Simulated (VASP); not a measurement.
# HfO2 (P1) in VASP: single point with r2SCAN

Aim: the single point of HfO2 with r2SCAN.

Program: VASP 6.6.1. These are calculated values, not measurements. Logs are shortened: lines on timing, memory, paths and dates and some standing lists are left out, and cuts for length are marked.

### Step 1. The cell of the first run

The typed cell holds 3 atoms: a = 3.558 Å, b = 3.579 Å, c = 3.639 Å, α = 58.52°, β = 59.44°, γ = 60.40°.

### Step 2. Single point, r2SCAN

File POSCAR:

```
HfO2
1.0
    0.0209068755      2.5447006235      2.4867582311
    2.5808815274      0.0277740090      2.4798910975
    2.5943729719      2.5513249345      0.0142825645
Hf O
1 2
Direct
    0.0049166034     -0.0042063543      0.0013761583
    0.2482647924      0.2513421831      0.2472207302
    0.7468186043      0.7528641712      0.7514031115
```

File INCAR.step1:

```
SYSTEM = HfO2
  PREC = Accurate
  ENCUT = 520
  ISMEAR = 0
  SIGMA = 0.05
  LREAL = .False.
  LASPH = .True.
  NELM = 100
  NBANDS = 18
  GGA = PE
  ALGO = Normal
  EDIFF = 1E-4
  LWAVE = .True.
  LCHARG = .False.
```

File INCAR.step2:

```
SYSTEM = HfO2
  PREC = Accurate
  ENCUT = 520
  EDIFF = 1E-6
  ISMEAR = 0
  SIGMA = 0.05
  LREAL = .False.
  LASPH = .True.
  NELM = 100
  ALGO = Normal
  ISIF = 2
  LWAVE = .False.
  LCHARG = .True.
  METAGGA = R2SCAN
  LMIXTAU = .True.
  LELF = .True.
  LVHAR = .True.
  NBANDS = 18
  ISTART = 1
```

File KPOINTS:

```
regular mesh
0
Gamma
  8 8 8
  0 0 0
```

Potentials or basis: VASP PAW PBE potentials, release 64 (Hf_pv, O).

Command:

```bash
> cat potpaw_PBE.64/Hf_pv/POTCAR potpaw_PBE.64/O/POTCAR > POTCAR
> cp INCAR.step1 INCAR
> mpirun -np 1 vasp_std > vasp.out
> cp INCAR.step2 INCAR
> mpirun -np 1 vasp_std > vasp.out
```

OUTCAR:

```text
SYSTEM = HfO2
   PREC = Accurate
   ENCUT = 520
   EDIFF = 1E-6
   ISMEAR = 0
   LREAL = .False.
   LASPH = .True.
   NELM = 100
   ISIF = 2
   METAGGA = R2SCAN
   ISTART = 1

 ion  position               nearest neighbor table
   1  0.005  0.996  0.001-   2 2.16   3 2.16   3 2.19   2 2.19   3 2.20   2 2.20   2 2.20   3 2.21

   2  0.248  0.251  0.247-   1 2.16   1 2.19   1 2.20   1 2.20
   3  0.747  0.753  0.751-   1 2.16   1 2.19   1 2.20   1 2.21

  LATTYP: Found a triclinic cell.
 ALAT       =     3.5687403314
 B/A-ratio  =     1.3877214414
 C/A-ratio  =     1.0059703415
 COS(alpha) =     0.0038391309
 COS(beta)  =     0.5142321288
 COS(gamma) =     0.6917199032

  Lattice vectors:

 A1 = (  -2.5734660964,  -0.0066243110,   2.4724756666)
 A2 = (   0.0074154310,   0.0211496980,   4.9523667641)
 A3 = (  -2.5599746519,   2.5169266145,   0.0068671336)

Analysis of symmetry for initial positions (statically):
=====================================================================
 Subroutine PRICEL returns:
 Original cell was already a primitive cell.

 Routine SETGRP: Setting up the symmetry group for a
 triclinic supercell.

 Subroutine GETGRP returns: Found  1 space group operations
 (whereof  1 operations were pure point group operations)
 out of a pool of  2 trial point group operations.

The static configuration has the point symmetry C_1 .

Analysis of symmetry for dynamics (positions and initial velocities):
=====================================================================
 Subroutine PRICEL returns:
 Original cell was already a primitive cell.

 Routine SETGRP: Setting up the symmetry group for a
 triclinic supercell.

 Subroutine GETGRP returns: Found  1 space group operations
 (whereof  1 operations were pure point group operations)
 out of a pool of  2 trial point group operations.

The dynamic configuration has the point symmetry C_1 .

 Subroutine INISYM returns: Found  1 space group operations
 (whereof  1 operations are pure point group operations),
 and found     1 'primitive' translations

----------------------------------------------------------------------------------------

                                     Primitive cell

  volume of cell :      32.3412

  direct lattice vectors                    reciprocal lattice vectors
     0.020906876  2.544700623  2.486758231    -0.195620691  0.197794064  0.201371864
     2.580881527  0.027774009  2.479891097     0.195050895 -0.199475475  0.202483481
     2.594372972  2.551324935  0.014282565     0.192989431  0.196844216 -0.203053276

  length of vectors
     3.558076005  3.579326851  3.638713238     0.343424772  0.344724349  0.342378736

  position of ions in fractional coordinates (direct lattice)
     0.004916603  0.995793646  0.001376158
     0.248264792  0.251342183  0.247220730
     0.746818604  0.752864171  0.751403111

  ion indices of the primitive-cell ions
   primitive index   ion index
                 1           1
                 2           2
                 3           3

----------------------------------------------------------------------------------------

 KPOINTS: regular mesh

Automatic generation of k-mesh.
 Grid dimensions read from file:
 generate k-points for:    8    8    8

 Generating k-lattice:

  Cartesian coordinates                     Fractional coordinates (reciprocal lattice)
    -0.024452586  0.024724258  0.025171483     0.125000000  0.000000000  0.000000000
     0.024381362 -0.024934434  0.025310435     0.000000000  0.125000000  0.000000000
     0.024123679  0.024605527 -0.025381660     0.000000000 -0.000000000  0.125000000

  Length of vectors
     0.042928096  0.043090544  0.042797342

  Shift w.r.t. Gamma in fractional coordinates (k-lattice)
     0.000000000  0.000000000  0.000000000

 Subroutine IBZKPT returns following result:
 ===========================================

 Found    260 irreducible k-points:

 Following reciprocal coordinates:
            Coordinates               Weight
  0.000000  0.000000  0.000000      1.000000
  0.125000 -0.000000  0.000000      2.000000
  0.250000 -0.000000  0.000000      2.000000
  0.375000  0.000000 -0.000000      2.000000
  0.500000 -0.000000  0.000000      1.000000
 -0.000000  0.125000  0.000000      2.000000
[... 16 lines left out ...]
  0.125000  0.375000 -0.000000      2.000000
  0.250000  0.375000 -0.000000      2.000000
 [... further k-points ...]
   k-points           NKPTS =    260   k-points in BZ     NKDIM =    260   number of bands    NBANDS=     18
   number of dos      NEDOS =    301   number of ions     NIONS =      3
   total plane-waves  NPLWV =  21952
   dimension x,y,z NGX =    28 NGY =   28 NGZ =   28
   dimension x,y,z NGXF=    56 NGYF=   56 NGZF=   56
   ions per type =               1   2
   NGX,Y,Z   is equivalent  to a cutoff of  13.08, 13.00, 12.79 a.u.
   NGXF,Y,Z  is equivalent  to a cutoff of  26.17, 26.01, 25.59 a.u.
 SYSTEM =  HfO2
   PREC   = accura    normal or accurate (medium, high low for compatibility)
   ISTART =      1    job   : 0-new  1-cont  2-samecut
   ICHARG =      0    charge: 1-file 2-atom 10-const
   ISPIN  =      1    spin polarized calculation?
   LNONCOLLINEAR =      F non collinear calculations
   LSORBIT =      F    spin-orbit coupling
   LASPH  =      T    aspherical Exc in radial PAW
   ENCUT  =  520.0 eV  38.22 Ry    6.18 a.u.   6.62  6.66  6.77*2*pi/ulx,y,z
   NELM   =    100;   NELMIN=  2; NELMDL=  0     # of ELM steps
   EDIFF  = 0.1E-05   stopping-criterion for ELM
   LREAL  =      F    real-space projection
   EDIFFG = 0.1E-04   stopping-criterion for IOM
   NSW    =      0    number of steps for IOM
   IBRION =     -1    ionic relax: 0-MD 1-quasi-New 2-CG
   NFREE  =      0    steps in history (QN), initial steepest desc. (CG)
   ISIF   =      2    stress and relaxation
   ISYM   =      2    0-nonsym 1-usesym 2-fastsym
   POTIM  = 0.5000    time-step for ionic-motion
   TEBEG  =    0.0;   TEEND  =   0.0 temperature during run
   PSTRESS=    0.0 pullay stress
   NELECT =      22.0000    total number of electrons
   NUPDOWN=      -1.0000    fix difference up-down
   EMIN   =  10.00;   EMAX   =-10.00  energy-range for DOS
   EFERMI =   0.00;   METHOD = LEGACY
   ISMEAR =     0;   SIGMA  =   0.05  broadening in eV -4-tet -1-fermi 0-gaus
   EFERMI_NEDOS =   21; number of points for ismear=-14 and -15
   IALGO  =     38    algorithm
   IMIX   =      4    mixing-type and parameters
     AMIX     =   0.40;   BMIX     =  1.00
     AMIX_MAG =   1.60;   BMIX_MAG =  1.00
  volume/ion in A,a.u.               =      10.78        72.75
  Fermi-wavevector in a.u.,A,eV,Ry     =   1.439783  2.720795 28.204525  2.072974
  Thomas-Fermi vector in A             =   2.558600
   LORBIT       =      0    0 simple, 1 ext, 2 COOP (PROOUT), +10 PAW based schemes
   METAGGA = R2SCAN    functional components
   LHFCALC =     F    Hartree Fock is set to
   AEXX    =    0.0000 exact exchange contribution
   IVDW    =     0    specifies the selected vdW correction
   LEPSILON=     F    determine dielectric tensor
   LRPA    =     F    only Hartree local field effects (RPA)
 non-spin polarized calculation
 Gauss-broadening in eV      SIGMA  =   0.05
  energy-cutoff  :      520.00
  volume of cell :       32.34
 maximum number of plane-waves:       893
 NGX is ok and might be reduce to    28
   NGX = 13   NGY = 13   NGZ = 13

 number of electron      21.9999997 magnetization

 Free energy of the ion-electron system (eV)
  ---------------------------------------------------
  ext. energy  EPLUGINS =         0.00000000
  ---------------------------------------------------
  free energy    TOTEN  =       -68.50245027 eV

  energy without entropy =      -68.50245027  energy(sigma->0) =      -68.50245027

 E-fermi :   4.5215     XC(G=0): -12.6211

 val. band max:        4.2250122324   @ k =   0.5000   0.5000   0.0000
 cond. band min:       8.1945168586   @ k =   0.0000   0.0000   0.0000
 fundamental gap:      3.9695046262
 Fermi energy:         4.5215038896

 k-point     1 :       0.0000    0.0000    0.0000
  band No.  band energies     occupation
      1     -26.6675      2.00000
      2     -26.6496      2.00000
      3     -26.6325      2.00000
      4     -15.7991      2.00000
      5     -12.7505      2.00000
      6      -1.5472      2.00000
[... 10 lines left out ...]
     17      15.1247      0.00000
     18      16.6898      0.00000

 k-point     2 :       0.1250   -0.0000    0.0000
  band No.  band energies     occupation
      1     -26.7235      2.00000
      2     -26.6637      2.00000
      3     -26.6503      2.00000
      4     -15.5834      2.00000
      5     -12.9233      2.00000
      6      -1.3639      2.00000
[... 10 lines left out ...]
     17      14.7874      0.00000
     18      16.6886      0.00000

 k-point     3 :       0.2500   -0.0000    0.0000
  band No.  band energies     occupation
      1     -26.8889      2.00000
      2     -26.6821      2.00000
      3     -26.6715      2.00000
      4     -15.0765      2.00000
      5     -13.2719      2.00000
      6      -0.9828      2.00000
[... 10 lines left out ...]
     17      14.2961      0.00000
     18      16.6826      0.00000

 k-point     4 :       0.3750    0.0000   -0.0000
  band No.  band energies     occupation
      1     -27.0472      2.00000
      2     -26.6992      2.00000
      3     -26.6916      2.00000
      4     -14.6565      2.00000
      5     -13.4609      2.00000
      6      -0.6218      2.00000
[... 10 lines left out ...]
     17      14.2172      0.00000
     18      16.6672      0.00000

 k-point     5 :       0.5000   -0.0000    0.0000
  band No.  band energies     occupation
      1     -27.1104      2.00000
      2     -26.7062      2.00000
      3     -26.6998      2.00000
      4     -14.5558      2.00000
      5     -13.4447      2.00000
      6      -0.4870      2.00000
[... 10 lines left out ...]
     17      14.0255      0.00000
     18      16.6750      0.00000

 k-point     6 :      -0.0000    0.1250    0.0000
  band No.  band energies     occupation
      1     -26.7243      2.00000
      2     -26.6640      2.00000
      3     -26.6503      2.00000
      4     -15.5819      2.00000
      5     -12.9250      2.00000
      6      -1.3787      2.00000
[... 10 lines left out ...]
     17      14.7919      0.00000
     18      16.6886      0.00000

 k-point     7 :       0.1250    0.1250    0.0000
  band No.  band energies     occupation
      1     -26.7454      2.00000
      2     -26.6705      2.00000
      3     -26.6513      2.00000
      4     -15.5023      2.00000
      5     -13.0023      2.00000
      6      -1.3498      2.00000
[... 10 lines left out ...]
     17      14.7827      0.00000
     18      16.6869      0.00000

 k-point     8 :       0.2500    0.1250   -0.0000
  band No.  band energies     occupation
      1     -26.8606      2.00000
      2     -26.6935      2.00000
      3     -26.6780      2.00000
      4     -15.0718      2.00000
      5     -13.3099      2.00000
      6      -1.0679      2.00000
[... 10 lines left out ...]
     17      14.4448      0.00000
     18      16.6843      0.00000
[... 229 lines left out ...]
     17      16.1067      0.00000
     18      16.6811      0.00000

 k-point    20 :      -0.2500    0.2500   -0.0000
  band No.  band energies     occupation
      1     -26.9741      2.00000
      2     -26.8528      2.00000
      3     -26.7019      2.00000
      4     -14.3541      2.00000
      5     -13.6189      2.00000
      6      -1.1290      2.00000
[... 10 lines left out ...]
     17      15.6856      0.00000
     18      16.6849      0.00000

 k-point    21 :      -0.1250    0.2500   -0.0000
  band No.  band energies     occupation
      1     -26.9440      2.00000
      2     -26.7455      2.00000
      3     -26.6796      2.00000
      4     -14.7678      2.00000
      5     -13.4291      2.00000
      6      -1.0386      2.00000
[... 10 lines left out ...]
     17      14.7548      0.00000
     18      16.6834      0.00000

 k-point    22 :      -0.0000    0.3750   -0.0000
  band No.  band energies     occupation
      1     -27.0511      2.00000
      2     -26.6992      2.00000
      3     -26.6936      2.00000
      4     -14.6600      2.00000
      5     -13.4549      2.00000
      6      -0.6441      2.00000
[... 10 lines left out ...]
     17      14.2584      0.00000
     18      16.6691      0.00000

 k-point    23 :       0.1250    0.3750   -0.0000
  band No.  band energies     occupation
      1     -27.0078      2.00000
      2     -26.7211      2.00000
      3     -26.7059      2.00000
      4     -14.5861      2.00000
      5     -13.5618      2.00000
      6      -0.7030      2.00000
[... 10 lines left out ...]
     17      14.7509      0.00000
     18      16.6771      0.00000

 k-point    24 :       0.2500    0.3750   -0.0000
  band No.  band energies     occupation
      1     -27.0172      2.00000
      2     -26.7531      2.00000
      3     -26.7292      2.00000
      4     -14.2849      2.00000
      5     -13.7875      2.00000
      6      -0.9861      2.00000
[... 10 lines left out ...]
     17      14.6535      0.00000
     18      16.6835      0.00000

 [... further k-points ...]

------------------------ aborting loop because EDIFF is reached ----------------------------------------

  FORCE on cell =-STRESS in cart. coord.  units (eV):
  Direction    XX          YY          ZZ          XY          YZ          ZX
  --------------------------------------------------------------------------------------
  -------------------------------------------------------------------------------------
  Total       -2.6527051     -0.9371603      1.3850802     -0.2691411     -0.0633719     -0.0072943
  in kB     -131.4144716    -46.4267287     68.6165899    -13.3331935     -3.1394295     -0.3613595
  external PRESSURE =     -36.4082035 kB  Pullay stress =       0.0000000 kB

 VOLUME and BASIS-vectors are now :
 -----------------------------------------------------------------------------
  energy-cutoff  :      520.00
  volume of cell :       32.34
      direct lattice vectors                 reciprocal lattice vectors
     0.020906876  2.544700623  2.486758231    -0.195620691  0.197794064  0.201371864
     2.580881527  0.027774009  2.479891097     0.195050895 -0.199475475  0.202483481
     2.594372972  2.551324935  0.014282565     0.192989431  0.196844216 -0.203053276

 POSITION                                       TOTAL-FORCE (eV/Angst)
 -----------------------------------------------------------------------------------
      2.57370      0.04368      2.48171         0.067722     -0.129498     -0.013850
      1.29526      1.26948      1.24421         0.047659      0.117458     -0.091396
      3.90809      3.83841      3.73491        -0.115381      0.012040      0.105246
 -----------------------------------------------------------------------------------
    total drift:                                0.000706     -0.001902     -0.000489

  FREE ENERGIE OF THE ION-ELECTRON SYSTEM (eV)
  ---------------------------------------------------
  free  energy   TOTEN  =       -68.5024502659 eV

  energy  without entropy=      -68.5024502659  energy(sigma->0) =      -68.50245027
```

Wall time 9.4 min (1 thread of Intel Xeon Platinum 8259CL at 2.50GHz (Skylake/Cascade Lake), shared host); peak memory 0.28 GiB.

What came out:

```yaml
Free_energy: -68.5025 eV
Pressure: -3.6 GPa
Largest_force: 0.157 eV/Å
Band_gap_on_the_k_mesh: 3.97 eV (least direct gap 4.04 eV)
```

Forces in eV/Å, atoms in the order of the input:
```
Hf   0.068 -0.129 -0.014
O    0.048  0.117 -0.091
O   -0.115  0.012  0.105
```

Levels at points of the mesh, in eV from the valence-band top:
```csv
k point,band 9,band 10,band 11,band 12,band 13,band 14
"(0.00, 0.00, 0.00)",-1.14,-0.92,-0.59,3.97,4.32,6.34
"(0.50, 0.00, 0.00)",-3.06,-2.22,-2.09,4.85,4.92,7.31
"(0.00, 0.50, 0.00)",-3.06,-2.19,-2.11,4.80,5.00,7.37
"(0.50, 0.50, 0.00)",-2.09,-1.72,0.00,4.04,5.82,7.30
"(0.00, 0.00, 0.50)",-3.09,-2.14,-2.11,4.75,5.01,7.26
"(0.50, 0.00, 0.50)",-2.16,-1.43,-0.26,4.01,5.86,6.95
"(0.00, 0.50, 0.50)",-1.93,-1.51,-0.44,4.05,5.81,6.67
"(0.50, 0.50, 0.50)",-3.07,-2.19,-2.12,4.79,4.92,7.15
```

Caveat: the stress differs along the axes, from -13 to 7 GPa; the PAW data sets were made with another functional, which shifts forces and pressure a little; spin-orbit coupling is left out, which moves the levels of the heavy elements. A k mesh can miss the band edges.
